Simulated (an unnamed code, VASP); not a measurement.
**One calculation of Hf27H4CO55, two programs**

```
Hf O C H
1.0
    10.77631    0.00000    0.00000
     5.38815    9.33256    0.00000
     0.00000    0.00000   22.83235
Hf O C H
27 55 1 4
Cartesian
  1.7961 1.0370 3.2332
  5.3882 1.0370 3.2332
  8.9803 1.0370 3.2332
  3.5921 4.1478 3.2332
  7.1842 4.1478 3.2332
  10.7763 4.1478 3.2332
  5.3882 7.2587 3.2332
  8.9803 7.2587 3.2332
  12.5724 7.2587 3.2332
  10.7826 2.0678 6.0989
  3.5607 2.0919 6.1179
  7.1835 2.0838 6.1214
  12.5809 5.1820 6.0989
  5.4257 5.2256 6.1563
  8.9673 5.1923 6.1035
  14.3732 8.2927 6.0938
  7.1675 8.2430 6.1552
  10.7675 8.2907 6.1220
  -0.0107 0.0539 9.0175
  3.6259 0.0187 9.0564
  7.2418 -0.0342 8.9360
  1.7950 3.1108 8.9852
  5.3877 3.0717 9.0578
  8.9773 3.0697 9.0094
  3.5408 6.2042 9.0165
  7.3438 6.1303 9.2132
  10.8106 6.2397 9.0112
  1.8130 1.0231 9.7756
  5.2994 1.0885 9.8550
  8.9579 1.0708 9.7838
  3.6142 4.1399 9.7756
  7.2075 3.9484 9.7776
  10.7882 4.1435 9.7823
  4.7610 7.6208 10.2438
  9.1652 7.3359 9.7768
  12.5311 7.2604 9.7824
  10.7763 2.0739 3.9665
  3.5921 2.0739 3.9665
  7.1842 2.0739 3.9665
  12.5724 5.1848 3.9665
  5.3882 5.1848 3.9665
  8.9803 5.1848 3.9665
  14.3684 8.2956 3.9665
  7.1842 8.2956 3.9665
  10.7763 8.2956 3.9665
  0.0339 0.0146 6.8510
  3.4808 -0.0821 6.9480
  7.2285 -0.0257 6.7719
  1.7693 3.1254 6.8686
  5.4040 3.2475 6.9487
  8.9734 3.1216 6.8862
  3.5964 6.1860 6.8499
  7.2236 6.1996 6.7166
  10.7630 6.2217 6.8881
  1.8142 1.0595 5.3750
  5.3418 1.0635 5.4546
  8.9962 1.0586 5.3766
  3.5815 4.1206 5.3757
  7.1905 4.1060 5.3571
  10.7781 4.1470 5.3699
  5.3657 7.2719 5.3727
  9.0201 7.2738 5.3570
  12.5609 7.2337 5.3769
  10.7870 2.0580 8.2837
  3.5921 2.0733 8.2376
  7.1347 1.9687 8.2291
  12.5936 5.1828 8.2825
  5.4589 5.4672 8.4389
  8.9612 5.1939 8.3295
  14.3764 8.2911 8.2260
  6.9764 8.0941 8.4410
  10.8414 8.3935 8.2288
  0.0000 0.0000 2.5000
  3.5921 0.0000 2.5000
  7.1842 0.0000 2.5000
  1.7961 3.1109 2.5000
  5.3882 3.1109 2.5000
  8.9803 3.1109 2.5000
  3.5921 6.2217 2.5000
  7.1842 6.2217 2.5000
  10.7763 6.2217 2.5000
  6.8631 6.4053 11.1241
  7.4763 6.0416 12.3412
  5.4285 7.2346 10.8720
  6.8763 6.4053 13.1888
  8.4854 6.4815 12.4123
  7.5629 4.9448 12.4165
```

Alike in both runs: task single point; functional revPBE; dispersion D3(BJ); k mesh 1 × 1 × 1; occupations gaussian, width 0.03 eV; no spin polarisation.

```csv
,VASP,unnamed code
version,VASP 6.6.1,unnamed code
potentials or method,"VASP PAW PBE potentials, release 64 (Hf_pv, O, C, H)","scalar-relativistic, plane waves, PAW"
plane-wave cutoff (eV),520,420
valence electrons in the cell,608,1040
```

The unnamed code gave:

* rms of the force components (eV/Å): 0.179

**Question.** What did VASP give for the same quantities?

**Answer.** rms of the force components (eV/Å): 0.188.

VASP's potentials were made for PBE, not for revPBE. Atom by atom the forces differ by 0.054 eV/Å (rms over components). VASP's potentials hold 608 valence electrons a cell and the unnamed code's 1040, so a difference there can come from the potentials and not from the codes.

Spin-orbit coupling is off throughout.

Time and hardware:

- unnamed code: 3.5 s of wall time on 1 NVIDIA H100 GPU, with 4 threads of an AMD EPYC 7R13 (Zen 3).

Each time is that of a single run on a shared host, so it is rough. A time includes anything else that the run computed. The unnamed code was a development build. These times show the scale of the cost.
